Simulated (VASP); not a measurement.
# InAs (F-43m) in VASP: further runs, part 2 of 2

VASP 6.6.1. The steps go on from the part before.

## 4. Relaxation of cell and atoms, PBEsol, target pressure 25 GPa, at which the enthalpy is minimised

This run uses another cell than the first one, of 22.92 Å³/atom.

The input, INCAR:

```
SYSTEM = InAs
  PREC = Accurate
  ENCUT = 500
  EDIFF = 1E-7
  ISMEAR = 0
  SIGMA = 0.02
  LREAL = .False.
  LASPH = .True.
  NELM = 120
  ALGO = Normal
  ISIF = 3
  LWAVE = .False.
  LCHARG = .False.
  GGA = PS
  IBRION = 2
  NSW = 70
  EDIFFG = -0.004
  PSTRESS = 250.0
  GGA_COMPAT = .False.
  NELMIN = 4
```

The input, KPOINTS:

```
Automatic mesh
0
Gamma
  10 10 10
  0 0 0
```

The input, POSCAR:

```
InAs
1.0
    0.0000000000      2.8405918195      2.8405918195
    2.8405918195      0.0000000000      2.8405918195
    2.8405918195      2.8405918195      0.0000000000
In As
1 1
Direct
    0.0000000000      0.0000000000      0.0000000000
    0.2500000000      0.2500000000      0.2500000000
```

Potentials or basis: VASP PAW PBE potentials, release 64 (In_d, As).

Command:

```
$ cat potpaw_PBE.64/In_d/POTCAR potpaw_PBE.64/As/POTCAR > POTCAR
$ mpirun -np 1 vasp_std > vasp.out
```

OUTCAR:

```text
SYSTEM = InAs
   PREC = Accurate
   ENCUT = 500
   EDIFF = 1E-7
   ISMEAR = 0
   LREAL = .False.
   LASPH = .True.
   NELM = 120
   ISIF = 3
   GGA = PS
   IBRION = 2
   NSW = 70
   EDIFFG = -0.004
   PSTRESS = 250.0
   NELMIN = 4

 ion  position               nearest neighbor table
   1  0.000  0.000  0.000-   2 2.46   2 2.46   2 2.46   2 2.46
   2  0.250  0.250  0.250-   1 2.46   1 2.46   1 2.46   1 2.46

  LATTYP: Found a face centered cubic cell.
 ALAT       =     5.6811836390

  Lattice vectors:

 A1 = (   0.0000000000,   2.8405918195,   2.8405918195)
 A2 = (   2.8405918195,   0.0000000000,   2.8405918195)
 A3 = (   2.8405918195,   2.8405918195,   0.0000000000)

Analysis of symmetry for initial positions (statically):
=====================================================================
 Subroutine PRICEL returns:
 Original cell was already a primitive cell.

 Routine SETGRP: Setting up the symmetry group for a
 face centered cubic supercell.

 Subroutine GETGRP returns: Found 24 space group operations
 (whereof 24 operations were pure point group operations)
 out of a pool of 48 trial point group operations.

The static configuration has the point symmetry T_d .

Analysis of symmetry for dynamics (positions and initial velocities):
[... 170 lines left out ...]
  in kB      189.5322382    189.5322382    189.5322382      0.0000000     -0.0000000     -0.0000000
  external PRESSURE =     -60.4677618 kB  Pullay stress =     250.0000000 kB
[... 101 lines left out ...]
--------------------------------------- Ionic step        4  -------------------------------------------

 number of electron      18.0000002 magnetization

 Free energy of the ion-electron system (eV)
  ---------------------------------------------------
  ext. energy  EPLUGINS =         0.00000000
  ---------------------------------------------------
  free energy    TOTEN  =        -7.71747992 eV

  energy without entropy =       -7.71747992  energy(sigma->0) =       -7.71747992

 E-fermi :   7.1588     XC(G=0): -10.3200

 val. band max:        7.0424411483   @ k =   0.0000   0.0000   0.0000
 cond. band min:       7.9005524248   @ k =   0.0000   0.0000   0.0000
 fundamental gap:      0.8581112765
 Fermi energy:         7.1588458061

 k-point     1 :       0.0000    0.0000    0.0000
  band No.  band energies     occupation
      1      -8.0180      2.00000
      2      -8.0180      2.00000
      3      -8.0180      2.00000
      4      -7.7588      2.00000
      5      -7.7588      2.00000
      6      -6.6276      2.00000
      7       7.0424      2.00000
      8       7.0424      2.00000
      9       7.0424      2.00000
     10       7.9006      0.00000
     11      10.9085      0.00000
     12      10.9085      0.00000
     13      10.9085      0.00000
[... 354 lines left out ...]
  band No.  band energies     occupation
      1      -8.3476      2.00000
      2      -7.8883      2.00000
      3      -7.8808      2.00000
      4      -7.8298      2.00000
      5      -7.7227      2.00000
      6      -4.4233      2.00000
      7       1.3285      2.00000
      8       3.9436      2.00000
      9       4.3110      2.00000
     10       8.6772      0.00000
     11       9.8747      0.00000
     12      14.4997      0.00000
     13      15.2428      0.00000

 [... further k-points ...]
[... 5 lines left out ...]
  --------------------------------------------------------------------------------------
  -------------------------------------------------------------------------------------
  Total        6.8586497      6.8586497      6.8586497      0.0000000      0.0000000      0.0000000
  in kB      249.8358139    249.8358139    249.8358139      0.0000000      0.0000000      0.0000000
  external PRESSURE =      -0.1641861 kB  Pullay stress =     250.0000000 kB
[... 21 lines left out ...]
  energy  without entropy=       -7.7174799170  energy(sigma->0) =       -7.71747992

  enthalpy is  TOTEN    =        -0.8543228967 eV   P V=        6.8631570203

 reached required accuracy - stopping structural energy minimisation
```

OSZICAR:

```text
N       E                     dE             d eps       ncg     rms          rms(c)
DAV:   1     0.111464009971E+03    0.11146E+03   -0.83638E+03  1227   0.153E+03
DAV:   2    -0.109872824405E+01   -0.11256E+03   -0.10933E+03  1287   0.328E+02
DAV:   3    -0.818467068882E+01   -0.70859E+01   -0.70472E+01  1617   0.879E+01
[... 42 lines left out ...]
DAV:   4    -0.771747920313E+01   -0.20485E-06   -0.44081E-06  1297   0.226E-02    0.155E-02
DAV:   5    -0.771747951638E+01   -0.31325E-06   -0.63004E-07  1442   0.768E-03    0.637E-03
DAV:   6    -0.771747977893E+01   -0.26255E-06   -0.62157E-08   796   0.390E-03    0.231E-03
DAV:   7    -0.771747993442E+01   -0.15549E-06   -0.77215E-08   651   0.479E-03    0.643E-04
DAV:   8    -0.771747991699E+01    0.17434E-07   -0.15630E-08   651   0.280E-03
   4 F= -.85432290E+00 E0= -.85432290E+00  d E =-.363554E-01
```

CONTCAR:

```text
InAs
   1.00000000000000
     0.0000000000000000    2.8016991888845681    2.8016991888845681
     2.8016991888845681    0.0000000000000000    2.8016991888845681
     2.8016991888845681    2.8016991888845681    0.0000000000000000
  In              As
     1     1
Direct
     1.0000000000000000    0.0000000000000000    0.0000000000000000
     0.2500000000000000    0.2500000000000000    0.2500000000000000

  0.00000000E+00  0.00000000E+00  0.00000000E+00
  0.00000000E+00  0.00000000E+00  0.00000000E+00
```

Wall time 94 s (1 thread of Intel Xeon (Emerald Rapids), shared host); peak memory 0.19 GiB.

What came out:

```yaml
Free_energy: -7.7175 eV
Relaxed_volume: 21.99 Å³/atom
Relaxed_cell: a = 3.962 Å, b = 3.962 Å, c = 3.962 Å, α = 60.00°, β = 60.00°, γ = 60.00°
Space_group_after_relaxing_to_0.1_Å: F-43m (No. 216)
Energy_change_on_relaxing_the_run_minimises_the_enthalpy: +126.7 meV/atom
Ionic_steps: 4
Pressure_after_relaxing: 25.0 GPa
Band_gap_on_the_k_mesh: 0.86 eV
```

The path:
| step | energy change (eV) | largest force (eV/Å) | pressure (GPa) | volume (Å³) |
| --- | --- | --- | --- | --- |
| 1 | 0.0000 | 0.0000 | 18.95 | 45.84 |
| 2 | 0.9922 | 0.0000 | 41.02 | 40.34 |
| 3 | 0.2460 | 0.0000 | 24.81 | 44.03 |
| 4 | 0.2534 | 0.0000 | 24.98 | 43.98 |

Final structure:
```yaml
crystal:
  lattice:
    - [0.00000, 2.80170, 2.80170]
    - [2.80170, 0.00000, 2.80170]
    - [2.80170, 2.80170, 0.00000]
  atoms:
    - { symbol: In, position: [0.00000, 0.00000, 0.00000] }
    - { symbol: As, position: [0.25000, 0.25000, 0.25000] }
```

Levels at points of the mesh, in eV from the valence-band top:
| k point | band 6 | band 7 | band 8 | band 9 | band 10 | band 11 | band 12 | band 13 |
| --- | --- | --- | --- | --- | --- | --- | --- | --- |
| (0.00, 0.00, 0.00) | -13.67 | 0.00 | 0.00 | 0.00 | 0.86 | 3.87 | 3.87 | 3.87 |
| (0.50, 0.00, 0.00) | -11.31 | -7.24 | -1.40 | -1.40 | 1.37 | 4.66 | 4.66 | 6.75 |
| (0.50, 0.50, 0.00) | -10.50 | -7.05 | -3.26 | -3.26 | 0.97 | 1.85 | 10.71 | 10.85 |

Caveat: the cell is relaxed towards a set pressure, so the run minimises the enthalpy, not the energy; the PAW data sets were made with another functional, which shifts forces and pressure a little; spin-orbit coupling is left out, which moves the levels of the heavy elements.

## 5. The runs side by side

```tsv
task	cell	smearing	gap on the mesh (eV)	pressure (GPa)
single point	a = 4.236 Å, angles 60.0°, 2 atoms	gaussian 0.01 eV	none	3.1
single point	a = 4.236 Å, angles 60.0°, 2 atoms	gaussian 0.1 eV	none	3.1
relaxation of cell and atoms	relaxed to 25 GPa from a = 4.017 Å, angles 60.0°, 2 atoms	gaussian 0.02 eV	0.86	25.0
```

Alike in all rows: level PBEsol; potentials or basis VASP PAW PBE potentials, release 64 (In_d, As); no spin polarisation; k mesh 10 × 10 × 10; cutoff (eV) 500.

Caveats: the PAW data sets were made with another functional, which shifts forces and pressure a little; spin-orbit coupling is left out, which moves the levels of the heavy elements; the cell stands under pressure (at least some runs); semilocal functionals underestimate gaps, and a narrow one can read as zero (at least some runs); the cell is relaxed towards a set pressure, so the run minimises the enthalpy, not the energy (at least some runs).

Absolute energies hang on the potentials; compare differences alone.

The gap in the log of VASP goes by the Fermi energy; the results here count the filled bands.